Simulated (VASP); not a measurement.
# SnO2 in VASP: notebook

Runs on SnO2. Level: PBE. Tasks: single point, relaxation of cell and atoms.

Everything below comes from runs of VASP 6.6.1. Logs are shortened: lines on timing, memory, paths and dates and some standing lists are left out, and cuts for length are marked.

## (1) The cell of the first run

The structure is tetragonal, space group P4_2/mnm (No. 136). The conventional cell has a = 4.828 Å, b = 4.828 Å, c = 3.238 Å, α = 90.00°, β = 90.00°, γ = 90.00°. Sn (site symmetry mmm) has 6 O at 2.09 Å within 2.8 Å. O (site symmetry m2m) has 3 Sn at 2.09 Å and 1 O at 2.64 Å within 2.8 Å.

## (2) Single point, PBE

File INCAR:

```
ALGO = Normal ; EDIFF = 1E-6
ENCUT = 520 ; GGA = PE
ISIF = 2 ; ISMEAR = 0
LASPH = True ; LCHARG = False
LREAL = False ; LWAVE = False
NBANDS = 35 ; NELM = 80
PREC = Accurate ; SIGMA = 0.05
```

File KPOINTS:

```
k-points
0
Gamma
  6 6 8
```

File POSCAR:

```
SnO2
1.0
    4.8277273231      0.0000000000      0.0000000000
    0.0000000000      4.8277273231      0.0000000000
    0.0000000000      0.0000000000      3.2377445101
Sn O
2 4
Direct
    0.0000000000      0.0000000000      0.0000000000
    0.5000000000      0.5000000000      0.5000000000
    0.3065766742      0.3065766742      0.0000000000
    0.8065766742      0.1934233258      0.5000000000
    0.1934233258      0.8065766742      0.5000000000
    0.6934233258      0.6934233258      0.0000000000
```

Potentials or basis: VASP PAW PBE potentials, release 64 (Sn_d, O).

Command:

```console
> cat potpaw_PBE.64/Sn_d/POTCAR potpaw_PBE.64/O/POTCAR > POTCAR
> mpirun -np 1 vasp_std > vasp.out
```

OUTCAR:

```text
EDIFF = 1E-6
   ENCUT = 520
   GGA = PE
   ISIF = 2
   ISMEAR = 0
   LASPH = True
   LREAL = False
   NELM = 80
   PREC = Accurate

 ion  position               nearest neighbor table
   1  0.000  0.000  0.000-   4 2.09   5 2.09   4 2.09   5 2.09   3 2.09   6 2.09
   2  0.500  0.500  0.500-   3 2.09   6 2.09   3 2.09   6 2.09   5 2.09   4 2.09
   3  0.307  0.307  0.000-   2 2.09   2 2.09   1 2.09
   4  0.807  0.193  0.500-   1 2.09   1 2.09   2 2.09
   5  0.193  0.807  0.500-   1 2.09   1 2.09   2 2.09
   6  0.693  0.693  0.000-   2 2.09   2 2.09   1 2.09

  LATTYP: Found a simple tetragonal cell.
 ALAT       =     4.8277273231
 C/A-ratio  =     0.6706560444

  Lattice vectors:

 A1 = (   4.8277273231,   0.0000000000,   0.0000000000)
 A2 = (   0.0000000000,   4.8277273231,   0.0000000000)
 A3 = (   0.0000000000,   0.0000000000,   3.2377445101)

Analysis of symmetry for initial positions (statically):
=====================================================================
 Subroutine PRICEL returns:
 Original cell was already a primitive cell.

 Routine SETGRP: Setting up the symmetry group for a
 simple tetragonal supercell.

 Subroutine GETGRP returns: Found 16 space group operations
 (whereof  8 operations were pure point group operations)
 out of a pool of 16 trial point group operations.

The static configuration has the point symmetry D_2h.
 The point group associated with its full space group is D_4h.

Analysis of symmetry for dynamics (positions and initial velocities):
=====================================================================
 Subroutine PRICEL returns:
 Original cell was already a primitive cell.

 Routine SETGRP: Setting up the symmetry group for a
 simple tetragonal supercell.

 Subroutine GETGRP returns: Found 16 space group operations
 (whereof  8 operations were pure point group operations)
 out of a pool of 16 trial point group operations.

The dynamic configuration has the point symmetry D_2h.
 The point group associated with its full space group is D_4h.

 Subroutine INISYM returns: Found 16 space group operations
 (whereof  8 operations are pure point group operations),
 and found     1 'primitive' translations

----------------------------------------------------------------------------------------

                                     Primitive cell

  volume of cell :      75.4620

  direct lattice vectors                    reciprocal lattice vectors
     4.827727323  0.000000000  0.000000000     0.207136802  0.000000000  0.000000000
     0.000000000  4.827727323  0.000000000     0.000000000  0.207136802  0.000000000
     0.000000000  0.000000000  3.237744510     0.000000000  0.000000000  0.308856983

  length of vectors
     4.827727323  4.827727323  3.237744510     0.207136802  0.207136802  0.308856983

  position of ions in fractional coordinates (direct lattice)
     0.000000000  0.000000000  0.000000000
     0.500000000  0.500000000  0.500000000
     0.306576674  0.306576674  0.000000000
     0.806576674  0.193423326  0.500000000
     0.193423326  0.806576674  0.500000000
     0.693423326  0.693423326  0.000000000

  ion indices of the primitive-cell ions
   primitive index   ion index
                 1           1
                 2           2
                 3           3
                 4           4
                 5           5
                 6           6

----------------------------------------------------------------------------------------

 KPOINTS: k-points

Automatic generation of k-mesh.
 Grid dimensions read from file:
 generate k-points for:    6    6    8

 Generating k-lattice:

  Cartesian coordinates                     Fractional coordinates (reciprocal lattice)
     0.034522800  0.000000000  0.000000000     0.166666667  0.000000000  0.000000000
     0.000000000  0.034522800  0.000000000     0.000000000  0.166666667  0.000000000
     0.000000000  0.000000000  0.038607123     0.000000000  0.000000000  0.125000000

  Length of vectors
     0.034522800  0.034522800  0.038607123

  Shift w.r.t. Gamma in fractional coordinates (k-lattice)
     0.000000000  0.000000000  0.000000000

 Subroutine IBZKPT returns following result:
 ===========================================

 Found     50 irreducible k-points:

 Following reciprocal coordinates:
            Coordinates               Weight
  0.000000  0.000000  0.000000      1.000000
  0.166667  0.000000  0.000000      4.000000
  0.333333  0.000000  0.000000      4.000000
  0.500000  0.000000  0.000000      2.000000
  0.166667  0.166667  0.000000      4.000000
  0.333333  0.166667  0.000000      8.000000
[... 16 lines left out ...]
  0.333333  0.000000  0.250000      8.000000
  0.500000  0.000000  0.250000      4.000000
 [... further k-points ...]
   k-points           NKPTS =     50   k-points in BZ     NKDIM =     50   number of bands    NBANDS=     35
   number of dos      NEDOS =    301   number of ions     NIONS =      6
   total plane-waves  NPLWV =  31104
   dimension x,y,z NGX =    36 NGY =   36 NGZ =   24
   dimension x,y,z NGXF=    72 NGYF=   72 NGZF=   48
   ions per type =               2   4
   NGX,Y,Z   is equivalent  to a cutoff of  12.40, 12.40, 12.32 a.u.
   NGXF,Y,Z  is equivalent  to a cutoff of  24.79, 24.79, 24.65 a.u.
 SYSTEM =  unknown system
   PREC   = accura    normal or accurate (medium, high low for compatibility)
   ISTART =      0    job   : 0-new  1-cont  2-samecut
   ICHARG =      2    charge: 1-file 2-atom 10-const
   ISPIN  =      1    spin polarized calculation?
   LNONCOLLINEAR =      F non collinear calculations
   LSORBIT =      F    spin-orbit coupling
   LASPH  =      T    aspherical Exc in radial PAW
   ENCUT  =  520.0 eV  38.22 Ry    6.18 a.u.   8.98  8.98  6.02*2*pi/ulx,y,z
   NELM   =     80;   NELMIN=  2; NELMDL= -5     # of ELM steps
   EDIFF  = 0.1E-05   stopping-criterion for ELM
   LREAL  =      F    real-space projection
   EDIFFG = 0.1E-04   stopping-criterion for IOM
   NSW    =      0    number of steps for IOM
   IBRION =     -1    ionic relax: 0-MD 1-quasi-New 2-CG
   NFREE  =      0    steps in history (QN), initial steepest desc. (CG)
   ISIF   =      2    stress and relaxation
   ISYM   =      2    0-nonsym 1-usesym 2-fastsym
   POTIM  = 0.5000    time-step for ionic-motion
   TEBEG  =    0.0;   TEEND  =   0.0 temperature during run
   PSTRESS=    0.0 pullay stress
   NELECT =      52.0000    total number of electrons
   NUPDOWN=      -1.0000    fix difference up-down
   EMIN   =  10.00;   EMAX   =-10.00  energy-range for DOS
   EFERMI =   0.00;   METHOD = LEGACY
   ISMEAR =     0;   SIGMA  =   0.05  broadening in eV -4-tet -1-fermi 0-gaus
   EFERMI_NEDOS =   21; number of points for ismear=-14 and -15
   IALGO  =     38    algorithm
   IMIX   =      4    mixing-type and parameters
     AMIX     =   0.40;   BMIX     =  1.00
     AMIX_MAG =   1.60;   BMIX_MAG =  1.00
  volume/ion in A,a.u.               =      12.58        84.87
  Fermi-wavevector in a.u.,A,eV,Ry     =   1.445994  2.732533 28.448417  2.090900
  Thomas-Fermi vector in A             =   2.564113
   LORBIT       =      0    0 simple, 1 ext, 2 COOP (PROOUT), +10 PAW based schemes
   GGA     = PE    functional components
   LHFCALC =     F    Hartree Fock is set to
   AEXX    =    0.0000 exact exchange contribution
   IVDW    =     0    specifies the selected vdW correction
   LEPSILON=     F    determine dielectric tensor
   LRPA    =     F    only Hartree local field effects (RPA)
 non-spin polarized calculation
 Gauss-broadening in eV      SIGMA  =   0.05
  energy-cutoff  :      520.00
  volume of cell :       75.46
 maximum number of plane-waves:      2068
 NGX is ok and might be reduce to    36

 number of electron      52.0000002 magnetization

 Free energy of the ion-electron system (eV)
  ---------------------------------------------------
  ext. energy  EPLUGINS =         0.00000000
  ---------------------------------------------------
  free energy    TOTEN  =       -37.31097048 eV

  energy without entropy =      -37.31097048  energy(sigma->0) =      -37.31097048

 E-fermi :   5.7848     XC(G=0): -10.9759

 val. band max:        5.5312443194   @ k =   0.0000   0.0000   0.0000
 cond. band min:       6.2009063108   @ k =   0.0000   0.0000   0.0000
 fundamental gap:      0.6696619913
 Fermi energy:         5.7847960145

 k-point     1 :       0.0000    0.0000    0.0000
  band No.  band energies     occupation
      1     -15.5044      2.00000
      2     -14.8403      2.00000
      3     -14.6467      2.00000
      4     -14.6195      2.00000
      5     -14.6195      2.00000
      6     -14.5536      2.00000
[... 27 lines left out ...]
     34      17.0124      0.00000
     35      17.7823      0.00000

 k-point     2 :       0.1667    0.0000    0.0000
  band No.  band energies     occupation
      1     -15.4670      2.00000
      2     -14.8822      2.00000
      3     -14.6459      2.00000
      4     -14.6180      2.00000
      5     -14.6179      2.00000
      6     -14.5821      2.00000
[... 27 lines left out ...]
     34      17.1137      0.00000
     35      17.7884      0.00000

 k-point     3 :       0.3333    0.0000    0.0000
  band No.  band energies     occupation
      1     -15.3591      2.00000
      2     -15.0153      2.00000
      3     -14.6432      2.00000
      4     -14.6201      2.00000
      5     -14.6150      2.00000
      6     -14.6149      2.00000
[... 27 lines left out ...]
     34      17.4751      0.00000
     35      17.7690      0.00000
[... 723 lines left out ...]
 k-point    23 :       0.3333    0.0000    0.2500
  band No.  band energies     occupation
      1     -15.2637      2.00000
      2     -15.1419      2.00000
      3     -14.8610      2.00000
      4     -14.6790      2.00000
      5     -14.5538      2.00000
      6     -14.5470      2.00000
[... 27 lines left out ...]
     34      17.4093      0.00000
     35      17.7468      0.00000

 k-point    24 :       0.5000    0.0000    0.2500
  band No.  band energies     occupation
      1     -15.2209      2.00000
      2     -15.2209      2.00000
      3     -14.7564      2.00000
      4     -14.7564      2.00000
      5     -14.5494      2.00000
      6     -14.5494      2.00000
[... 27 lines left out ...]
     34      17.5165      0.00000
     35      17.8006      0.00000

 [... further k-points ...]

------------------------ aborting loop because EDIFF is reached ----------------------------------------

  FORCE on cell =-STRESS in cart. coord.  units (eV):
  Direction    XX          YY          ZZ          XY          YZ          ZX
  --------------------------------------------------------------------------------------
  -------------------------------------------------------------------------------------
  Total        0.2387968      0.2387968      0.3933124      0.0000000      0.0000000      0.0000000
  in kB        5.0700358      5.0700358      8.3506484      0.0000000      0.0000000      0.0000000
  external PRESSURE =       6.1635733 kB  Pullay stress =       0.0000000 kB

 VOLUME and BASIS-vectors are now :
 -----------------------------------------------------------------------------
  energy-cutoff  :      520.00
  volume of cell :       75.46
      direct lattice vectors                 reciprocal lattice vectors
     4.827727323  0.000000000  0.000000000     0.207136802  0.000000000  0.000000000
     0.000000000  4.827727323  0.000000000     0.000000000  0.207136802  0.000000000
     0.000000000  0.000000000  3.237744510     0.000000000  0.000000000  0.308856983

 POSITION                                       TOTAL-FORCE (eV/Angst)
 -----------------------------------------------------------------------------------
      0.00000      0.00000      0.00000        -0.000000      0.000000      0.000000
      2.41386      2.41386      1.61887        -0.000000      0.000000      0.000000
      1.48007      1.48007      0.00000        -0.011868     -0.011868     -0.000000
      3.89393      0.93380      1.61887        -0.011868      0.011868      0.000000
      0.93380      3.89393      1.61887         0.011868     -0.011868      0.000000
      3.34766      3.34766      0.00000         0.011868      0.011868      0.000000
 -----------------------------------------------------------------------------------
    total drift:                                0.000000      0.000000      0.000000

  FREE ENERGIE OF THE ION-ELECTRON SYSTEM (eV)
  ---------------------------------------------------
  free  energy   TOTEN  =       -37.3109704750 eV

  energy  without entropy=      -37.3109704750  energy(sigma->0) =      -37.31097048
```

It took 71 s on 1 thread of AMD EPYC 9R45 (Zen 5), shared host; peak memory 0.21 GiB.

What came out:

```
Free energy            : -37.3110 eV
Pressure               : 0.6 GPa
Largest force          : 0.017 eV/Å
Band gap on the k mesh : 0.67 eV
```

Forces in eV/Å, atoms in the order of the input:
```
Sn   0.000  0.000  0.000
Sn   0.000  0.000  0.000
O   -0.012 -0.012  0.000
O   -0.012  0.012  0.000
O    0.012 -0.012  0.000
O    0.012  0.012  0.000
```

Caveat: semilocal functionals underestimate gaps, and a narrow one can read as zero; spin-orbit coupling is left out, which moves the levels of the heavy elements.

(Continued in part 2 of 2.)
